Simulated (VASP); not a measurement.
# GaO (P6_3/mmc) in VASP: a series of runs

Runs on GaO. Level: PBE. Tasks: relaxation of shape and atoms at fixed volume, single point.

Program: VASP 6.6.1. These are calculated values, not measurements. Logs are shortened: lines on timing, memory, paths and dates and some standing lists are left out, and cuts for length are marked.

## Step 1: The cell of the first run

Symmetry: P6_3/mmc, No. 194, hexagonal system. The conventional cell has a = 3.125 Å, b = 3.125 Å, c = 14.007 Å, α = 90.00°, β = 90.00°, γ = 120.00°. Ga (site symmetry 3m) has 3 O at 1.95 Å and 1 Ga at 2.52 Å within 2.6 Å. O (site symmetry 3m) has 3 Ga at 1.95 Å within 2.6 Å.

## Step 2: Relaxation of shape and atoms at fixed volume, PBE (14.81 Å³/atom)

File INCAR:

```
  PREC = Accurate
  ENCUT = 600
  EDIFF = 1E-6
  ISMEAR = 0
  SIGMA = 0.01
  LREAL = False
  LASPH = True
  NELM = 80
  ALGO = Normal
  ISIF = 4
  LWAVE = False
  LCHARG = False
  GGA = PE
  IBRION = 2
  NSW = 80
  EDIFFG = -0.001
```

File KPOINTS:

```
Automatic mesh
0
Gamma
  12 12 2
```

File POSCAR:

```
GaO
1.0
    3.1252241230      0.0000000000      0.0000000000
   -1.5626120615      2.7065234831      0.0000000000
    0.0000000000      0.0000000000     14.0067544783
Ga O
4 4
Direct
    0.3333333333      0.6666666667      0.1599723233
    0.6666666667      0.3333333333      0.6599723233
    0.3333333333      0.6666666667      0.3400276767
    0.6666666667      0.3333333333      0.8400276767
    0.3333333333      0.6666666667      0.6076662279
    0.6666666667      0.3333333333      0.1076662279
    0.3333333333      0.6666666667      0.8923337721
    0.6666666667      0.3333333333      0.3923337721
```

Potentials or basis: VASP PAW PBE potentials, release 64 (Ga_d, O).

On the command line:

```console
> cat potpaw_PBE.64/Ga_d/POTCAR potpaw_PBE.64/O/POTCAR > POTCAR
> mpirun -np 1 vasp_std > vasp.out
```

OUTCAR:

```text
PREC = Accurate
   ENCUT = 600
   EDIFF = 1E-6
   ISMEAR = 0
   LREAL = False
   LASPH = True
   NELM = 80
   ISIF = 4
   GGA = PE
   IBRION = 2
   NSW = 80
   EDIFFG = -0.001

 ion  position               nearest neighbor table
   1  0.333  0.667  0.160-   6 1.95   6 1.95   6 1.95   3 2.52
   2  0.667  0.333  0.660-   5 1.95   5 1.95   5 1.95   4 2.52
   3  0.333  0.667  0.340-   8 1.95   8 1.95   8 1.95   1 2.52
   4  0.667  0.333  0.840-   7 1.95   7 1.95   7 1.95   2 2.52
   5  0.333  0.667  0.608-   2 1.95   2 1.95   2 1.95
   6  0.667  0.333  0.108-   1 1.95   1 1.95   1 1.95
   7  0.333  0.667  0.892-   4 1.95   4 1.95   4 1.95
   8  0.667  0.333  0.392-   3 1.95   3 1.95   3 1.95

  LATTYP: Found a hexagonal cell.
 ALAT       =     3.1252241230
 C/A-ratio  =     4.4818399984

  Lattice vectors:

 A1 = (   3.1252241230,   0.0000000000,   0.0000000000)
 A2 = (  -1.5626120615,   2.7065234831,   0.0000000000)
 A3 = (   0.0000000000,   0.0000000000,  14.0067544783)

Analysis of symmetry for initial positions (statically):
=====================================================================
 Subroutine PRICEL returns:
 Original cell was already a primitive cell.

 Routine SETGRP: Setting up the symmetry group for a
 hexagonal supercell.

 Subroutine GETGRP returns: Found 24 space group operations
 (whereof 12 operations were pure point group operations)
 out of a pool of 24 trial point group operations.

The static configuration has the point symmetry D_3d.
 The point group associated with its full space group is D_6h.

Analysis of symmetry for dynamics (positions and initial velocities):
=====================================================================
 Subroutine PRICEL returns:
 Original cell was already a primitive cell.

 Routine SETGRP: Setting up the symmetry group for a
 hexagonal supercell.

 Subroutine GETGRP returns: Found 24 space group operations
 (whereof 12 operations were pure point group operations)
 out of a pool of 24 trial point group operations.

The dynamic configuration has the point symmetry D_3d.
 The point group associated with its full space group is D_6h.

 Subroutine INISYM returns: Found 24 space group operations
 (whereof 12 operations are pure point group operations),
 and found     1 'primitive' translations

----------------------------------------------------------------------------------------

                                     Primitive cell

  volume of cell :     118.4760

  direct lattice vectors                    reciprocal lattice vectors
     3.125224123  0.000000000  0.000000000     0.319977051  0.184738837  0.000000000
    -1.562612062  2.706523483  0.000000000     0.000000000  0.369477674  0.000000000
     0.000000000  0.000000000 14.006754478     0.000000000  0.000000000  0.071394126

  length of vectors
     3.125224123  3.125224123 14.006754478     0.369477674  0.369477674  0.071394126

  position of ions in fractional coordinates (direct lattice)
     0.333333333  0.666666667  0.159972323
     0.666666667  0.333333333  0.659972323
     0.333333333  0.666666667  0.340027677
     0.666666667  0.333333333  0.840027677
     0.333333333  0.666666667  0.607666228
     0.666666667  0.333333333  0.107666228
     0.333333333  0.666666667  0.892333772
     0.666666667  0.333333333  0.392333772

  ion indices of the primitive-cell ions
   primitive index   ion index
                 1           1
                 2           2
                 3           3
                 4           4
                 5           5
                 6           6
                 7           7
                 8           8

----------------------------------------------------------------------------------------

 KPOINTS: Automatic mesh

Automatic generation of k-mesh.
 Grid dimensions read from file:
 generate k-points for:   12   12    2

 Generating k-lattice:

  Cartesian coordinates                     Fractional coordinates (reciprocal lattice)
     0.026664754  0.015394903  0.000000000     0.083333333 -0.000000000  0.000000000
     0.000000000  0.030789806  0.000000000     0.000000000  0.083333333  0.000000000
     0.000000000  0.000000000  0.035697063     0.000000000  0.000000000  0.500000000

  Length of vectors
     0.030789806  0.030789806  0.035697063

  Shift w.r.t. Gamma in fractional coordinates (k-lattice)
     0.000000000  0.000000000  0.000000000

 Subroutine IBZKPT returns following result:
 ===========================================

 Found     38 irreducible k-points:

 Following reciprocal coordinates:
            Coordinates               Weight
  0.000000  0.000000  0.000000      1.000000
  0.083333  0.000000  0.000000      6.000000
  0.166667  0.000000  0.000000      6.000000
  0.250000  0.000000  0.000000      6.000000
  0.333333  0.000000  0.000000      6.000000
  0.416667  0.000000  0.000000      6.000000
[... 16 lines left out ...]
  0.250000  0.000000  0.500000      6.000000
  0.333333  0.000000  0.500000      6.000000
 [... further k-points ...]
   k-points           NKPTS =     38   k-points in BZ     NKDIM =     38   number of bands    NBANDS=     45
   number of dos      NEDOS =    301   number of ions     NIONS =      8
   total plane-waves  NPLWV =  87808
   dimension x,y,z NGX =    28 NGY =   28 NGZ =  112
   dimension x,y,z NGXF=    56 NGYF=   56 NGZF=  224
   ions per type =               4   4
   NGX,Y,Z   is equivalent  to a cutoff of  14.89, 14.89, 13.29 a.u.
   NGXF,Y,Z  is equivalent  to a cutoff of  29.79, 29.79, 26.59 a.u.
 SYSTEM =  unknown system
   PREC   = accura    normal or accurate (medium, high low for compatibility)
   ISTART =      0    job   : 0-new  1-cont  2-samecut
   ICHARG =      2    charge: 1-file 2-atom 10-const
   ISPIN  =      1    spin polarized calculation?
   LNONCOLLINEAR =      F non collinear calculations
   LSORBIT =      F    spin-orbit coupling
   LASPH  =      T    aspherical Exc in radial PAW
   ENCUT  =  600.0 eV  44.10 Ry    6.64 a.u.   6.24  6.24 27.97*2*pi/ulx,y,z
   NELM   =     80;   NELMIN=  2; NELMDL= -5     # of ELM steps
   EDIFF  = 0.1E-05   stopping-criterion for ELM
   LREAL  =      F    real-space projection
   EDIFFG = -.1E-02   stopping-criterion for IOM
   NSW    =     80    number of steps for IOM
   IBRION =      2    ionic relax: 0-MD 1-quasi-New 2-CG
   NFREE  =      1    steps in history (QN), initial steepest desc. (CG)
   ISIF   =      4    stress and relaxation
   ISYM   =      2    0-nonsym 1-usesym 2-fastsym
   POTIM  = 0.5000    time-step for ionic-motion
   TEBEG  =    0.0;   TEEND  =   0.0 temperature during run
   PSTRESS=    0.0 pullay stress
   NELECT =      76.0000    total number of electrons
   NUPDOWN=      -1.0000    fix difference up-down
   EMIN   =  10.00;   EMAX   =-10.00  energy-range for DOS
   EFERMI =   0.00;   METHOD = LEGACY
   ISMEAR =     0;   SIGMA  =   0.01  broadening in eV -4-tet -1-fermi 0-gaus
   EFERMI_NEDOS =   21; number of points for ismear=-14 and -15
   IALGO  =     38    algorithm
   IMIX   =      4    mixing-type and parameters
     AMIX     =   0.40;   BMIX     =  1.00
     AMIX_MAG =   1.60;   BMIX_MAG =  1.00
  volume/ion in A,a.u.               =      14.81        99.94
  Fermi-wavevector in a.u.,A,eV,Ry     =   1.411895  2.668095 27.122516  1.993449
  Thomas-Fermi vector in A             =   2.533700
   LORBIT       =      0    0 simple, 1 ext, 2 COOP (PROOUT), +10 PAW based schemes
   GGA     = PE    functional components
   LHFCALC =     F    Hartree Fock is set to
   AEXX    =    0.0000 exact exchange contribution
   IVDW    =     0    specifies the selected vdW correction
   LEPSILON=     F    determine dielectric tensor
   LRPA    =     F    only Hartree local field effects (RPA)
 conjugate gradient relaxation of ions
 non-spin polarized calculation
 Gauss-broadening in eV      SIGMA  =   0.01
  energy-cutoff  :      600.00
  volume of cell :      118.48
 maximum number of plane-waves:      3992
 NGX is ok and might be reduce to    28

--------------------------------------- Ionic step        1  -------------------------------------------

 number of electron      75.9999997 magnetization

 Free energy of the ion-electron system (eV)
  ---------------------------------------------------
  ext. energy  EPLUGINS =         0.00000000
  ---------------------------------------------------
  free energy    TOTEN  =       -42.95831697 eV

  energy without entropy =      -42.95831697  energy(sigma->0) =      -42.95831697

------------------------ aborting loop because EDIFF is reached ----------------------------------------

  FORCE on cell =-STRESS in cart. coord.  units (eV):
  Direction    XX          YY          ZZ          XY          YZ          ZX
  --------------------------------------------------------------------------------------
  -------------------------------------------------------------------------------------
  Total       -1.5117542     -1.5117542     -1.0907575      0.0000000      0.0000000     -0.0000000
  in kB      -20.4437837    -20.4437837    -14.7505529      0.0000000      0.0000000     -0.0000000
  external PRESSURE =     -18.5460401 kB  Pullay stress =       0.0000000 kB
[... 107 lines left out ...]
  FREE ENERGIE OF THE ION-ELECTRON SYSTEM (eV)
  ---------------------------------------------------
  free  energy   TOTEN  =       -42.9606834929 eV

  energy  without entropy=      -42.9606834929  energy(sigma->0) =      -42.96068349

 E-fermi :   2.4620     XC(G=0): -10.0021

 val. band max:        2.4056509967   @ k =   0.2500   0.2500   0.0000
 cond. band min:       3.5070885752   @ k =   0.0000   0.0000   0.0000
 fundamental gap:      1.1014375785
 Fermi energy:         2.4620105034

 k-point     1 :       0.0000    0.0000    0.0000
  band No.  band energies     occupation
      1     -16.2391      2.00000
      2     -16.1766      2.00000
      3     -16.1754      2.00000
      4     -16.1116      2.00000
      5     -11.3001      2.00000
      6     -11.3001      2.00000
[... 1141 lines left out ...]
     44       9.8265      0.00000
     45      10.1299      0.00000

 [... further k-points ...]

[... ionic steps 4 to 17 ...]

--------------------------------------- Ionic step       18  -------------------------------------------

 number of electron      76.0000006 magnetization

------------------------ aborting loop because EDIFF is reached ----------------------------------------

  FORCE on cell =-STRESS in cart. coord.  units (eV):
  Direction    XX          YY          ZZ          XY          YZ          ZX
  --------------------------------------------------------------------------------------
  -------------------------------------------------------------------------------------
  Total       -0.2303368     -0.2303368     -0.2315391      0.0000000     -0.0000000      0.0000000
  in kB       -3.1148955     -3.1148955     -3.1311543      0.0000000     -0.0000000      0.0000000
  external PRESSURE =      -3.1203151 kB  Pullay stress =       0.0000000 kB
[... 69 lines left out ...]
  energy  without entropy=      -42.9668091829  energy(sigma->0) =      -42.96680918

--------------------------------------- Ionic step       20  -------------------------------------------

 number of electron      76.0000006 magnetization

 Free energy of the ion-electron system (eV)
  ---------------------------------------------------
  ext. energy  EPLUGINS =         0.00000000
  ---------------------------------------------------
  free energy    TOTEN  =       -42.96680886 eV

  energy without entropy =      -42.96680886  energy(sigma->0) =      -42.96680886

 E-fermi :   2.4699     XC(G=0):  -9.9802

 val. band max:        2.3572410630   @ k =   0.1667   0.0833   0.0000
 cond. band min:       3.5646291879   @ k =   0.0000   0.0000   0.0000
 fundamental gap:      1.2073881249
 Fermi energy:         2.4699412503

 k-point     1 :       0.0000    0.0000    0.0000
  band No.  band energies     occupation
      1     -16.2908      2.00000
      2     -16.2366      2.00000
      3     -16.2244      2.00000
      4     -16.1690      2.00000
      5     -11.3228      2.00000
      6     -11.3228      2.00000
[... 1141 lines left out ...]
     44       9.8633      0.00000
     45      10.1756      0.00000

 [... further k-points ...]
[... 5 lines left out ...]
  --------------------------------------------------------------------------------------
  -------------------------------------------------------------------------------------
  Total       -0.2390640     -0.2390640     -0.2366787      0.0000000      0.0000000      0.0000000
  in kB       -3.2329154     -3.2329154     -3.2006578      0.0000000      0.0000000      0.0000000
  external PRESSURE =      -3.2221629 kB  Pullay stress =       0.0000000 kB
[... 23 lines left out ...]
  FREE ENERGIE OF THE ION-ELECTRON SYSTEM (eV)
  ---------------------------------------------------
  free  energy   TOTEN  =       -42.9668088626 eV

  energy  without entropy=      -42.9668088626  energy(sigma->0) =      -42.96680886

 reached required accuracy - stopping structural energy minimisation
```

Wall time 35 min (1 thread of Intel Xeon Platinum 8375C at 2.90GHz (Ice Lake), shared host); peak memory 0.41 GiB.

What came out:

```
Free energy               : -42.9668 eV
Energy gained by relaxing : 1.1 meV/atom
Ionic steps               : 20
Pressure after relaxing   : -0.3 GPa
Band gap on the k mesh    : 1.21 eV (least direct gap 1.41 eV)
```

The path:
| step | energy change (eV) | largest force (eV/Å) | pressure (GPa) | volume (Å³) |
| --- | --- | --- | --- | --- |
| 1 | 0.0000 | 0.1253 | -1.85 | 118.48 |
| 2 | -0.0023 | 0.0909 | -1.50 | 118.48 |
| 3 | -0.0024 | 0.1134 | -1.40 | 118.48 |
| 4 | -0.0045 | 0.0890 | -1.21 | 118.48 |
| 5 | -0.0076 | 0.0251 | -0.70 | 118.48 |
| 6 | -0.0078 | 0.0227 | -0.51 | 118.48 |
| 7 | -0.0085 | 0.0112 | -0.30 | 118.48 |
| 8 | -0.0085 | 0.0098 | -0.29 | 118.48 |
| 9 | -0.0085 | 0.0110 | -0.29 | 118.48 |
| 10 | -0.0085 | 0.0193 | -0.36 | 118.48 |
| 11 | -0.0085 | 0.0023 | -0.30 | 118.48 |
| 12 | -0.0085 | 0.0036 | -0.31 | 118.48 |
| 13 | -0.0085 | 0.0042 | -0.32 | 118.48 |
| 14 | -0.0085 | 0.0040 | -0.32 | 118.48 |
| 15 | -0.0085 | 0.0037 | -0.32 | 118.48 |
| 16 | -0.0085 | 0.0024 | -0.31 | 118.48 |
| 17 | -0.0085 | 0.0033 | -0.31 | 118.48 |
| 18 | -0.0085 | 0.0030 | -0.31 | 118.48 |
| 19 | -0.0085 | 0.0019 | -0.31 | 118.48 |
| 20 | -0.0085 | 0.0010 | -0.32 | 118.48 |

Final structure:
```xyz
8
Lattice="3.1097 0.0000 0.0000 -1.5548 2.6931 0.0000 0.0000 0.0000 14.1472" Properties=species:S:1:pos:R:3 pbc="T T T"
Ga    0.0000    1.7954    2.2834
Ga    1.5548    0.8977    9.3570
Ga    0.0000    1.7954    4.7901
Ga    1.5548    0.8977   11.8637
O     0.0000    1.7954    8.6269
O     1.5548    0.8977    1.5533
O     0.0000    1.7954   12.5939
O     1.5548    0.8977    5.5203
```

Levels at points of the mesh, in eV from the valence-band top:
```
           k point  band 34  band 35  band 36  band 37  band 38  band 39  band 40  band 41  band 42  band 43
(0.00, 0.00, 0.00)    -2.00    -1.98    -1.98    -1.01    -0.20     1.21     1.92     4.37     4.71     8.45
(0.50, 0.00, 0.00)    -2.96    -2.32    -2.18    -0.39    -0.22     2.73     2.97     5.31     5.35     6.59
(0.00, 0.00, 0.50)    -1.99    -1.99    -1.99    -0.63    -0.63     1.60     1.60     4.54     4.54     8.83
(0.50, 0.00, 0.50)    -2.97    -2.24    -2.24    -0.31    -0.31     2.84     2.84     5.34     5.34     6.64
```

A k mesh can miss the band edges.

## Step 3: Single point, PBE

This run uses another cell than the first one, of 13.38 Å³/atom.

File INCAR:

```
PREC = Accurate ; ENCUT = 1340
EDIFF = 1E-6 ; ISMEAR = 0
SIGMA = 0.1 ; LREAL = F
LASPH = T ; NELM = 120
ALGO = Normal ; ISIF = 2
LWAVE = F ; LCHARG = F
GGA = PE ; NBANDS = 48
GGA_COMPAT = F
```

File KPOINTS:

```
regular mesh
0
Gamma
  6 6 2
```

File POSCAR:

```
GaO
1.0
    3.0740076570      0.0000000000      0.0000000000
   -1.5370038285      2.6621687224      0.0000000000
    0.0000000000      0.0000000000     13.0772611570
Ga O
4 4
Direct
    0.3333333333      0.6666666667      0.1770000000
    0.6666666667      0.3333333333      0.6770000000
    0.3333333333      0.6666666667      0.3230000000
    0.6666666667      0.3333333333      0.8230000000
    0.3333333333      0.6666666667      0.6000000000
    0.6666666667      0.3333333333      0.1000000000
    0.3333333333      0.6666666667      0.9000000000
    0.6666666667      0.3333333333      0.4000000000
```

Potentials or basis: VASP PAW PBE potentials, release 64 (Ga_d, O_h).

On the command line:

```console
> cat potpaw_PBE.64/Ga_d/POTCAR potpaw_PBE.64/O_h/POTCAR > POTCAR
> mpirun -np 1 vasp_std > vasp.out
```

Run time: 3.2 min. Hardware: 1 thread of AMD EPYC 9R45 (Zen 5), shared host; peak memory 0.62 GiB.

The run converged. Its results:

```
Free energy            : -37.0369 eV
Pressure               : 12.6 GPa
Largest force          : 13.922 eV/Å
Band gap on the k mesh : 1.53 eV (least direct gap 2.10 eV)
```

Forces in eV/Å, atoms in the order of the input:
```
Ga    0.000   0.000 -13.922
Ga    0.000   0.000 -13.922
Ga    0.000   0.000  13.922
Ga    0.000   0.000  13.922
O     0.000   0.000   2.635
O     0.000   0.000   2.635
O     0.000   0.000  -2.635
O     0.000   0.000  -2.635
```

Stress tensor (GPa, compression positive):
```
-6.15  0.00  0.00
 0.00 -6.15  0.00
 0.00  0.00 50.09
```

Levels at points of the mesh, in eV from the valence-band top:
| k point | band 36 | band 37 | band 38 | band 39 | band 40 | band 41 |
| --- | --- | --- | --- | --- | --- | --- |
| (0.00, 0.00, 0.00) | -0.97 | -0.97 | 0.00 | 2.10 | 3.04 | 5.22 |
| (0.50, 0.00, 0.00) | -1.70 | -1.69 | -1.33 | 1.53 | 1.97 | 6.02 |
| (0.00, 0.00, 0.50) | -0.99 | -0.55 | -0.55 | 2.60 | 2.60 | 5.43 |
| (0.50, 0.00, 0.50) | -1.76 | -1.48 | -1.48 | 1.75 | 1.75 | 6.09 |

Caveat: the stress differs along the axes, from -6 to 50 GPa; forces of over 1 eV/Å act on the atoms, so gaps and moduli don't describe the material at rest.
